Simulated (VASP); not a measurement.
# CoPtO2 (R-3m) in VASP: a series of runs, part 2 of 2

VASP 6.6.1. The steps go on from the part before.

## (4) Single point, PBE (biaxial strain in the a-b plane: +6.0 %)

INCAR

```
PREC     = Accurate       # precision mode
ENCUT    = 520            # plane-wave cutoff, eV
EDIFF    = 1E-6           # SCF threshold, eV
ISMEAR   = 0              # smearing method
SIGMA    = 0.1            # smearing width, eV
LREAL    = False          # projectors in reciprocal space
LASPH    = True           # aspherical terms in the spheres
NELM     = 100            # most SCF steps
ALGO     = Normal         # electronic algorithm
ISIF     = 2              # what is computed and relaxed
LWAVE    = False          # write WAVECAR
LCHARG   = False          # write CHGCAR
GGA      = PE             # functional
NBANDS   = 58             # bands
```

KPOINTS

```
Automatic mesh
0
Gamma
  12 12 2
```

POSCAR

```
CoPtO2
1.0
    3.0260773526      0.0000000000      0.0000000000
   -1.5130386763      2.6206598612      0.0000000000
    0.0000000000      0.0000000000     17.2394568676
Co Pt O
3 3 6
Direct
    0.6666666667      0.3333333333      0.8333333333
    0.3333333333      0.6666666667      0.1666666667
    0.0000000000      0.0000000000      0.5000000000
    0.0000000000      0.0000000000      0.0000000000
    0.6666666667      0.3333333333      0.3333333333
    0.3333333333      0.6666666667      0.6666666667
    0.0000000000      0.0000000000      0.8860600989
    0.3333333333      0.6666666667      0.7806065678
    0.6666666667      0.3333333333      0.2193934322
    0.0000000000      0.0000000000      0.1139399011
    0.3333333333      0.6666666667      0.5527267655
    0.6666666667      0.3333333333      0.4472732345
```

Started as:

```console
$ cat potpaw_PBE.64/Co/POTCAR potpaw_PBE.64/Pt/POTCAR potpaw_PBE.64/O/POTCAR > POTCAR
$ mpirun -np 1 vasp_std > vasp.out
```

Run time: 3.6 min. Hardware: 1 thread of Intel Xeon 6975P-C (Granite Rapids), shared host; peak memory 0.39 GiB.

It converged, with:

```yaml
Free_energy: -78.2797 eV
Pressure: -9.2 GPa
Largest_force: 0.533 eV/Å
Band_gap_on_the_k_mesh: zero (an odd number of electrons rules out a gap without spin polarisation)
```

Forces in eV/Å, atoms in the order of the input:
```
Co   0.000  0.000  0.000
Co   0.000  0.000  0.000
Co   0.000  0.000  0.000
Pt   0.000  0.000  0.000
Pt   0.000  0.000  0.000
Pt   0.000  0.000  0.000
O    0.000  0.000 -0.533
O    0.000  0.000  0.533
O    0.000  0.000 -0.533
O    0.000  0.000  0.533
O    0.000  0.000 -0.533
O    0.000  0.000  0.533
```

Stress tensor (GPa, compression positive):
```
-17.73   0.00   0.00
  0.00 -17.73   0.00
  0.00   0.00   7.96
```

Levels at points of the mesh, in eV from the Fermi level:
| k point | band 45 | band 46 | band 47 | band 48 | band 49 | band 50 | band 51 | band 52 |
| --- | --- | --- | --- | --- | --- | --- | --- | --- |
| (0.00, 0.00, 0.00) | -0.78 | -0.78 | -0.61 | -0.61 | 1.50 | 1.50 | 1.50 | 1.50 |
| (0.50, 0.00, 0.00) | -0.36 | 0.10 | 0.46 | 0.46 | 1.35 | 1.35 | 1.43 | 1.43 |
| (0.00, 0.00, 0.50) | -0.76 | -0.58 | -0.51 | -0.51 | 1.34 | 1.34 | 1.74 | 1.74 |
| (0.50, 0.00, 0.50) | -0.36 | 0.19 | 0.19 | 0.68 | 1.20 | 1.25 | 1.60 | 1.60 |

Caveat: the cell differs from its parent crystal (biaxial strain in the a-b plane: +6.0 %); the stress differs along the axes, from -18 to 8 GPa; spin-orbit coupling is left out, which moves the levels of the heavy elements; an odd number of electrons without spin polarisation forces a metal; a magnetic or distorted state may lie lower; the run has no spin polarisation; semilocal functionals often make such compounds metallic where correlation or magnetic order opens a gap, which also shifts bond lengths. Spin polarisation is off, so any magnetic state and its effect on volume and gap are missing.

## (5) Single point, PBE (biaxial strain in the a-b plane: +6.0 %, then relaxed in part)

INCAR

```
  ALGO = Normal
  EDIFF = 1E-6
  ENCUT = 520
  GGA = PE
  ISIF = 2
  ISMEAR = 0
  LASPH = T
  LCHARG = F
  LREAL = F
  LWAVE = F
  NBANDS = 58
  NELM = 60
  PREC = Accurate
  SIGMA = 0.1
```

KPOINTS

```
k-points
0
Gamma
  12 12 2
```

POSCAR

```
CoPtO2
1.0
    3.0260773526      0.0000000000      0.0000000000
   -1.5130386763      2.6206598612      0.0000000000
    0.0000000000      0.0000000000     17.4020457996
Co Pt O
3 3 6
Direct
    0.6666666667      0.3333333333      0.8333333333
    0.3333333333      0.6666666667      0.1666666667
    0.0000000000      0.0000000000      0.5000000000
    0.0000000000      0.0000000000      0.0000000000
    0.6666666667      0.3333333333      0.3333333333
    0.3333333333      0.6666666667      0.6666666667
    0.0000000000      0.0000000000      0.8853181166
    0.3333333333      0.6666666667      0.7813485501
    0.6666666667      0.3333333333      0.2186514499
    0.0000000000      0.0000000000      0.1146818834
    0.3333333333      0.6666666667      0.5519847832
    0.6666666667      0.3333333333      0.4480152168
```

Potentials or basis: VASP PAW PBE potentials, release 64 (Co, Pt, O).

Started as:

```console
$ cat potpaw_PBE.64/Co/POTCAR potpaw_PBE.64/Pt/POTCAR potpaw_PBE.64/O/POTCAR > POTCAR
$ mpirun -np 1 vasp_std > vasp.out
```

OUTCAR:

```text
EDIFF = 1E-6
   ENCUT = 520
   GGA = PE
   ISIF = 2
   ISMEAR = 0
   LASPH = T
   LREAL = F
   NELM = 60
   PREC = Accurate

 ion  position               nearest neighbor table
   1  0.667  0.333  0.833-   8 1.97   8 1.97   8 1.97   7 1.97   7 1.97   7 1.97
   2  0.333  0.667  0.167-   9 1.97   9 1.97   9 1.97  10 1.97  10 1.97  10 1.97
   3  0.000  0.000  0.500-  11 1.97  12 1.97  12 1.97  11 1.97  12 1.97  11 1.97
   4  0.000  0.000  0.000-   7 2.00  10 2.00
   5  0.667  0.333  0.333-   9 2.00  12 2.00
   6  0.333  0.667  0.667-   8 2.00  11 2.00
[... 1700 lines left out ...]

 VOLUME and BASIS-vectors are now :
 -----------------------------------------------------------------------------
  energy-cutoff  :      520.00
  volume of cell :      138.00
      direct lattice vectors                 reciprocal lattice vectors
     3.026077353  0.000000000  0.000000000     0.330460819  0.190791643  0.000000000
    -1.513038676  2.620659861  0.000000000     0.000000000  0.381583285  0.000000000
     0.000000000  0.000000000 17.402045800     0.000000000  0.000000000  0.057464508

 POSITION                                       TOTAL-FORCE (eV/Angst)
 -----------------------------------------------------------------------------------
      1.51304      0.87355     14.50170         0.000000      0.000000      0.000000
     -0.00000      1.74711      2.90034         0.000000      0.000000      0.000000
      0.00000      0.00000      8.70102         0.000000      0.000000      0.000000
      0.00000      0.00000      0.00000         0.000000      0.000000      0.000000
      1.51304      0.87355      5.80068         0.000000      0.000000      0.000000
     -0.00000      1.74711     11.60136         0.000000      0.000000      0.000000
      0.00000      0.00000     15.40635        -0.000000      0.000000      0.004504
     -0.00000      1.74711     13.59706         0.000000     -0.000000     -0.004504
      1.51304      0.87355      3.80498        -0.000000      0.000000      0.004504
      0.00000      0.00000      1.99570         0.000000     -0.000000     -0.004504
     -0.00000      1.74711      9.60566        -0.000000      0.000000      0.004504
      1.51304      0.87355      7.79638         0.000000     -0.000000     -0.004504
 -----------------------------------------------------------------------------------
    total drift:                               -0.000000      0.000000      0.000000

  FREE ENERGIE OF THE ION-ELECTRON SYSTEM (eV)
  ---------------------------------------------------
  free  energy   TOTEN  =       -78.3339853089 eV

  energy  without entropy=      -78.3044990923  energy(sigma->0) =      -78.31924220
```

stdout:

```text
POSCAR found type information on POSCAR CoPtO
 POSCAR found :  3 types and      12 ions
 scaLAPACK will be used
 LDA part: xc-table for (Slater+PW92), standard interpolation
 POSCAR, INCAR and KPOINTS ok, starting setup
 FFT: planning ... GRIDC
 FFT: planning ... GRID_SOFT
 FFT: planning ... GRID
 WAVECAR not read
 entering main loop
```

Run time: 3.3 min. Hardware: 1 thread of Intel Xeon 6975P-C (Granite Rapids), shared host; peak memory 0.42 GiB.

What came out:

```yaml
Free_energy: -78.3340 eV
Pressure: -11.9 GPa
Largest_force: 0.005 eV/Å
Band_gap_on_the_k_mesh: zero (an odd number of electrons rules out a gap without spin polarisation)
```

Forces in eV/Å, atoms in the order of the input:
```
Co   0.000  0.000  0.000
Co   0.000  0.000  0.000
Co   0.000  0.000  0.000
Pt   0.000  0.000  0.000
Pt   0.000  0.000  0.000
Pt   0.000  0.000  0.000
O    0.000  0.000  0.005
O    0.000  0.000 -0.005
O    0.000  0.000  0.005
O    0.000  0.000 -0.005
O    0.000  0.000  0.005
O    0.000  0.000 -0.005
```

Caveat: the cell differs from its parent crystal (biaxial strain in the a-b plane: +6.0 %, then relaxed in part); the stress differs along the axes, from -18 to 0 GPa; spin-orbit coupling is left out, which moves the levels of the heavy elements; an odd number of electrons without spin polarisation forces a metal; a magnetic or distorted state may lie lower; the run has no spin polarisation; semilocal functionals often make such compounds metallic where correlation or magnetic order opens a gap, which also shifts bond lengths. Spin polarisation is off, so any magnetic state and its effect on volume and gap are missing.

## (6) Relaxation of shape and atoms at fixed volume, PBE (9.57 Å³/atom)

INCAR

```
SYSTEM = CoPtO2
ALGO = Normal
EDIFF = 1E-6
EDIFFG = -0.01
ENCUT = 600
GGA = PE
IBRION = 2
ISIF = 4
ISMEAR = 0
LASPH = .TRUE.
LCHARG = .FALSE.
LREAL = .FALSE.
LWAVE = .FALSE.
NELM = 80
NSW = 50
PREC = Accurate
SIGMA = 0.1
```

KPOINTS

```
k-points
0
G
  18 18 18
  0 0 0
```

POSCAR

```
CoPtO2
1.0
    1.3764573934      0.7946980466      5.8335035455
   -1.3764573934      0.7946980466      5.8335035455
    0.0000000000     -1.5893960932      5.8335035455
Co Pt O
1 1 2
Direct
    0.5000000000      0.5000000000      0.5000000000
    0.0000000000      0.0000000000      0.0000000000
    0.8882300223      0.8882300223      0.8882300223
    0.1117699777      0.1117699777      0.1117699777
```

Potentials or basis: VASP PAW PBE potentials, release 64 (Co, Pt, O).

Started as:

```console
$ cat potpaw_PBE.64/Co/POTCAR potpaw_PBE.64/Pt/POTCAR potpaw_PBE.64/O/POTCAR > POTCAR
$ mpirun -np 1 vasp_std > vasp.out
```

It took 1.5 h on 1 thread of Intel Xeon Platinum 8375C at 2.90GHz (Ice Lake), shared host; peak memory 0.84 GiB.

The run converged. Its results:

```yaml
Free_energy: -26.1653 eV
Energy_gained_by_relaxing: 0.9 meV/atom
Ionic_steps: 5
Pressure_after_relaxing: 26.8 GPa
Band_gap_on_the_k_mesh: zero (an odd number of electrons rules out a gap without spin polarisation)
```

The path:
```tsv
step	energy change (eV)	largest force (eV/Å)	pressure (GPa)	volume (Å³)
1	0.0000	0.0704	27.56	38.29
2	-0.0025	0.1676	26.71	38.29
3	-0.0029	0.1437	26.89	38.29
4	-0.0033	0.0908	26.71	38.29
5	-0.0035	0.0007	26.77	38.29
```

Final structure:
```
Co Pt O
1.0
     1.37213    0.79220    5.87038
    -1.37213    0.79220    5.87038
     0.00000   -1.58440    5.87038
Co Pt O
1 1 2
Direct
  0.50000 0.50000 0.50000
  0.00000 0.00000 0.00000
  0.88863 0.88863 0.88863
  0.11137 0.11137 0.11137
```

Levels at points of the mesh, in eV from the Fermi level:
| k point | band 12 | band 13 | band 14 | band 15 | band 16 | band 17 | band 18 | band 19 |
| --- | --- | --- | --- | --- | --- | --- | --- | --- |
| (0.00, 0.00, 0.00) | -2.22 | -2.22 | -1.88 | -1.80 | -1.80 | 1.88 | 1.88 | 3.04 |
| (0.50, 0.00, 0.00) | -1.60 | -1.41 | -1.13 | 0.12 | 1.12 | 1.29 | 1.46 | 2.40 |
| (0.50, 0.50, 0.00) | -2.24 | -1.40 | -1.14 | 0.12 | 0.22 | 1.77 | 2.38 | 2.47 |
| (0.50, 0.50, 0.50) | -2.15 | -2.15 | -1.14 | -0.82 | -0.82 | 1.39 | 1.39 | 4.20 |

Caveat: spin-orbit coupling is left out, which moves the levels of the heavy elements; an odd number of electrons without spin polarisation forces a metal; a magnetic or distorted state may lie lower; the run has no spin polarisation; semilocal functionals often make such compounds metallic where correlation or magnetic order opens a gap, which also shifts bond lengths. Spin polarisation is off, so any magnetic state and its effect on volume and gap are missing.

## (7) The runs side by side

| task | cell | k mesh | cutoff (eV) | gap on the mesh (eV) | pressure (GPa) | largest force (eV/Å) |
| --- | --- | --- | --- | --- | --- | --- |
| single point | a = 2.969, b = 2.969, c = 17.454 Å, angles 90.0, 90.0, 120.0°, 12 atoms, atomic positions A | 12 × 12 × 2 | 520 | none | -6.9 | 0.47 |
| single point | a = 2.969, b = 2.969, c = 17.566 Å, angles 90.0, 90.0, 120.0°, 12 atoms, atomic positions B | 12 × 12 × 2 | 520 | none | -8.8 | 0.01 |
| single point | a = 3.026, b = 3.026, c = 17.239 Å, angles 90.0, 90.0, 120.0°, 12 atoms, atomic positions B | 12 × 12 × 2 | 520 | none | -9.2 | 0.53 |
| single point | a = 3.026, b = 3.026, c = 17.402 Å, angles 90.0, 90.0, 120.0°, 12 atoms, atomic positions C | 12 × 12 × 2 | 520 | none | -11.9 | - |
| relaxation of shape and atoms at fixed volume | relaxed from a = 6.046 Å, angles 26.3°, 4 atoms, atomic positions D | 18 × 18 × 18 | 600 | none | 26.8 | - |

Alike in all rows: level PBE; potentials or basis VASP PAW PBE potentials, release 64 (Co, Pt, O); no spin polarisation; smearing gaussian 0.1 eV.

Caveats: spin-orbit coupling is left out, which moves the levels of the heavy elements; an odd number of electrons without spin polarisation forces a metal; a magnetic or distorted state may lie lower; the run has no spin polarisation; semilocal functionals often make such compounds metallic where correlation or magnetic order opens a gap, which also shifts bond lengths; the stress differs along the axes, from -13 to 6 GPa (at least some runs); the stress differs along the axes, from -13 to 0 GPa (at least some runs).

Absolute energies hang on the potentials; compare differences alone.
